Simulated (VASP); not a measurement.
# Sn3S2 (P-3m1) in VASP: relaxation of cell and atoms with PBE

Aim: the relaxation of cell and atoms of Sn3S2 with PBE.

Everything below comes from runs of VASP 6.6.1. Logs are shortened: lines on timing, memory, paths and dates and some standing lists are left out, and cuts for length are marked.

**1. The cell of the first run**

Symmetry: P-3m1, No. 164, trigonal system. The conventional cell has a = 3.756 Å, b = 3.756 Å, c = 10.233 Å, α = 90.00°, β = 90.00°, γ = 120.00°. Within 3.9 Å of Sn (site symmetry -3m) lie 6 S at 2.93 Å and 6 Sn at 3.76 Å. Sn (site symmetry 3m) has 3 S at 2.81 Å and 9 Sn at 3.46 to 3.76 Å within 3.8 Å. Within 3.8 Å of S (site symmetry 3m) lie 6 Sn at 2.81 to 2.93 Å and 6 S at 3.76 Å.

**2. Relaxation of cell and atoms, PBE**

INCAR

```
PREC = Accurate
ENCUT = 600
EDIFF = 1E-6
ISMEAR = 0
SIGMA = 0.1
LREAL = F
LASPH = T
NELM = 80
ALGO = Normal
ISIF = 3
LWAVE = F
LCHARG = F
GGA = PE
IBRION = 2
NSW = 100
EDIFFG = -0.01
```

KPOINTS

```
regular mesh
0
Gamma
  12 12 4
```

POSCAR

```
Sn3S2
1.0
    3.7555160082      0.0000000000      0.0000000000
   -1.8777580041      3.2523722675      0.0000000000
    0.0000000000      0.0000000000     10.2329444213
Sn S
3 2
Direct
    0.0000000000      0.0000000000      0.0000000000
    0.3333333333      0.6666666667      0.6318241134
    0.6666666667      0.3333333333      0.3681758866
    0.3333333333      0.6666666667      0.1929004842
    0.6666666667      0.3333333333      0.8070995158
```

Potentials or basis: VASP PAW PBE potentials, release 64 (Sn_d, S).

On the command line:

```
$ cat potpaw_PBE.64/Sn_d/POTCAR potpaw_PBE.64/S/POTCAR > POTCAR
$ mpirun -np 1 vasp_std > vasp.out
```

OUTCAR:

```text
PREC = Accurate
   ENCUT = 600
   EDIFF = 1E-6
   ISMEAR = 0
   LREAL = F
   LASPH = T
   NELM = 80
   ISIF = 3
   GGA = PE
   IBRION = 2
   NSW = 100
   EDIFFG = -0.01

 ion  position               nearest neighbor table
   1  0.000  0.000  0.000-   4 2.93   5 2.93   5 2.93   4 2.93   5 2.93   4 2.93
   2  0.333  0.667  0.632-   5 2.81   5 2.81   5 2.81   3 3.46   3 3.46   3 3.46
   3  0.667  0.333  0.368-   4 2.81   4 2.81   4 2.81   2 3.46   2 3.46   2 3.46
   4  0.333  0.667  0.193-   3 2.81   3 2.81   3 2.81   1 2.93   1 2.93   1 2.93
   5  0.667  0.333  0.807-   2 2.81   2 2.81   2 2.81   1 2.93   1 2.93   1 2.93

  LATTYP: Found a hexagonal cell.
 ALAT       =     3.7555160082
 C/A-ratio  =     2.7247772074

  Lattice vectors:

 A1 = (   3.7555160082,   0.0000000000,   0.0000000000)
 A2 = (  -1.8777580041,   3.2523722675,   0.0000000000)
 A3 = (   0.0000000000,   0.0000000000,  10.2329444213)

Analysis of symmetry for initial positions (statically):
=====================================================================
 Subroutine PRICEL returns:
 Original cell was already a primitive cell.

 Routine SETGRP: Setting up the symmetry group for a
 hexagonal supercell.

 Subroutine GETGRP returns: Found 12 space group operations
 (whereof 12 operations were pure point group operations)
 out of a pool of 24 trial point group operations.

The static configuration has the point symmetry D_3d.

Analysis of symmetry for dynamics (positions and initial velocities):
=====================================================================
 Subroutine PRICEL returns:
 Original cell was already a primitive cell.

 Routine SETGRP: Setting up the symmetry group for a
 hexagonal supercell.

 Subroutine GETGRP returns: Found 12 space group operations
 (whereof 12 operations were pure point group operations)
 out of a pool of 24 trial point group operations.

The dynamic configuration has the point symmetry D_3d.

 Subroutine INISYM returns: Found 12 space group operations
 (whereof 12 operations are pure point group operations),
 and found     1 'primitive' translations

----------------------------------------------------------------------------------------

                                     Primitive cell

  volume of cell :     124.9886

  direct lattice vectors                    reciprocal lattice vectors
     3.755516008  0.000000000  0.000000000     0.266274993  0.153733939  0.000000000
[... 102 lines left out ...]
   PSTRESS=    0.0 pullay stress
   NELECT =      54.0000    total number of electrons
   NUPDOWN=      -1.0000    fix difference up-down
   EMIN   =  10.00;   EMAX   =-10.00  energy-range for DOS
   EFERMI =   0.00;   METHOD = LEGACY
   ISMEAR =     0;   SIGMA  =   0.10  broadening in eV -4-tet -1-fermi 0-gaus
   EFERMI_NEDOS =   21; number of points for ismear=-14 and -15
   IALGO  =     38    algorithm
   IMIX   =      4    mixing-type and parameters
     AMIX     =   0.40;   BMIX     =  1.00
     AMIX_MAG =   1.60;   BMIX_MAG =  1.00
  volume/ion in A,a.u.               =      25.00       168.69
  Fermi-wavevector in a.u.,A,eV,Ry     =   1.237607  2.338737 20.839634  1.531670
  Thomas-Fermi vector in A             =   2.372167
   LORBIT       =      0    0 simple, 1 ext, 2 COOP (PROOUT), +10 PAW based schemes
   GGA     = PE    functional components
   LHFCALC =     F    Hartree Fock is set to
   AEXX    =    0.0000 exact exchange contribution
   IVDW    =     0    specifies the selected vdW correction
   LEPSILON=     F    determine dielectric tensor
   LRPA    =     F    only Hartree local field effects (RPA)
 conjugate gradient relaxation of ions
 non-spin polarized calculation
 Gauss-broadening in eV      SIGMA  =   0.10
  energy-cutoff  :      600.00
  volume of cell :      124.99
 maximum number of plane-waves:      4211
 NGX is ok and might be reduce to    30

--------------------------------------- Ionic step        1  -------------------------------------------

 number of electron      54.0000004 magnetization

 Free energy of the ion-electron system (eV)
  ---------------------------------------------------
  ext. energy  EPLUGINS =         0.00000000
  ---------------------------------------------------
  free energy    TOTEN  =       -20.76222685 eV

  energy without entropy =      -20.75486366  energy(sigma->0) =      -20.75854526

------------------------ aborting loop because EDIFF is reached ----------------------------------------

  FORCE on cell =-STRESS in cart. coord.  units (eV):
  Direction    XX          YY          ZZ          XY          YZ          ZX
  --------------------------------------------------------------------------------------
  -------------------------------------------------------------------------------------
  Total        0.0445666      0.0445666      0.2768645      0.0000000      0.0000000      0.0000000
  in kB        0.5712806      0.5712806      3.5490118      0.0000000      0.0000000      0.0000000
  external PRESSURE =       1.5638577 kB  Pullay stress =       0.0000000 kB
[... 299 lines left out ...]
--------------------------------------- Ionic step        9  -------------------------------------------

 number of electron      54.0000017 magnetization

 Free energy of the ion-electron system (eV)
  ---------------------------------------------------
  ext. energy  EPLUGINS =         0.00000000
  ---------------------------------------------------
  free energy    TOTEN  =       -20.76448944 eV

  energy without entropy =      -20.75775315  energy(sigma->0) =      -20.76112129

 E-fermi :   7.0588     XC(G=0):  -9.9554

 val. band max:        7.0416279431   @ k =   0.2500   0.1667   0.5000
 cond. band min:       7.0649395004   @ k =   0.2500   0.2500   0.0000
 fundamental gap:      0.0233115573
 Fermi energy:         7.0587726771

 k-point     1 :       0.0000    0.0000    0.0000
  band No.  band energies     occupation
      1     -14.8030      2.00000
      2     -14.7894      2.00000
      3     -14.7894      2.00000
      4     -14.7810      2.00000
      5     -14.7809      2.00000
      6     -14.7809      2.00000
[... 829 lines left out ...]
     31      10.1484      0.00000
     32      10.3109      0.00000

 [... further k-points ...]

------------------------ aborting loop because EDIFF is reached ----------------------------------------

  FORCE on cell =-STRESS in cart. coord.  units (eV):
  Direction    XX          YY          ZZ          XY          YZ          ZX
  --------------------------------------------------------------------------------------
  -------------------------------------------------------------------------------------
  Total        0.0064976      0.0064976     -0.0039594      0.0000000      0.0000000     -0.0000000
  in kB        0.0829223      0.0829223     -0.0505293      0.0000000      0.0000000     -0.0000000
  external PRESSURE =       0.0384384 kB  Pullay stress =       0.0000000 kB
[... 20 lines left out ...]
  FREE ENERGIE OF THE ION-ELECTRON SYSTEM (eV)
  ---------------------------------------------------
  free  energy   TOTEN  =       -20.7644894372 eV

  energy  without entropy=      -20.7577531495  energy(sigma->0) =      -20.76112129

 reached required accuracy - stopping structural energy minimisation
```

Run time: 11 min. Hardware: 1 thread of Intel Xeon 6975P-C (Granite Rapids), shared host; peak memory 0.45 GiB.

What came out:

- Free energy: -20.7645 eV
- Relaxed volume: 25.11 Å³/atom
- Relaxed cell: a = 3.738 Å, b = 3.738 Å, c = 10.374 Å, α = 90.00°, β = 90.00°, γ = 120.00°
- Space group after relaxing (to 0.1 Å): P-3m1 (No. 164)
- Energy gained by relaxing: 0.5 meV/atom
- Ionic steps: 9
- Pressure after relaxing: 0.0 GPa
- Largest force after relaxing: 0.007 eV/Å
- Band gap on the k mesh: zero (bands 27 and 28 overlap by 3.04 eV)

Forces in eV/Å, atoms in the order of the input:
```
Sn   0.000  0.000  0.000
Sn   0.000  0.000 -0.001
Sn   0.000  0.000  0.001
S    0.000  0.000  0.007
S    0.000  0.000 -0.007
```

Step by step:
| step | energy change (eV) | largest force (eV/Å) | pressure (GPa) | volume (Å³) |
| --- | --- | --- | --- | --- |
| 1 | 0.0000 | 0.0292 | 0.16 | 124.99 |
| 2 | -0.0005 | 0.0504 | -0.04 | 125.43 |
| 3 | -0.0005 | 0.0595 | -0.13 | 125.62 |
| 4 | -0.0009 | 0.0533 | -0.13 | 125.64 |
| 5 | -0.0018 | 0.0351 | -0.11 | 125.71 |
| 6 | -0.0020 | 0.0161 | -0.09 | 125.84 |
| 7 | -0.0021 | 0.0144 | -0.12 | 125.79 |
| 8 | -0.0020 | 0.0287 | 0.17 | 125.16 |
| 9 | -0.0023 | 0.0072 | 0.00 | 125.54 |

Final structure:
```
CELL_PARAMETERS angstrom
3.73811 0.00000 0.00000
-1.86905 3.23730 0.00000
0.00000 0.00000 10.37432
ATOMIC_POSITIONS crystal
Sn 0.00000 0.00000 0.00000
Sn 0.33333 0.66667 0.63441
Sn 0.66667 0.33333 0.36559
S 0.33333 0.66667 0.19304
S 0.66667 0.33333 0.80696
```

Levels at points of the mesh, in eV from the Fermi level:
```
           k point  band 24  band 25  band 26  band 27  band 28  band 29  band 30  band 31
(0.00, 0.00, 0.00)    -2.02    -2.02    -1.89     2.00     2.05     3.29     3.29     3.59
(0.50, 0.00, 0.00)    -3.25    -2.81    -2.26    -1.58     0.13     0.78     1.41     2.58
(0.00, 0.00, 0.50)    -2.01    -2.01     0.13     0.39     3.02     3.02     3.29     4.06
(0.50, 0.00, 0.50)    -3.20    -2.88    -2.06    -1.50     0.45     0.88     2.12     2.15
```

Caveat: spin-orbit coupling is left out, which moves the levels of the heavy elements.

The gap in the log of VASP goes by the Fermi energy; the results here count the filled bands.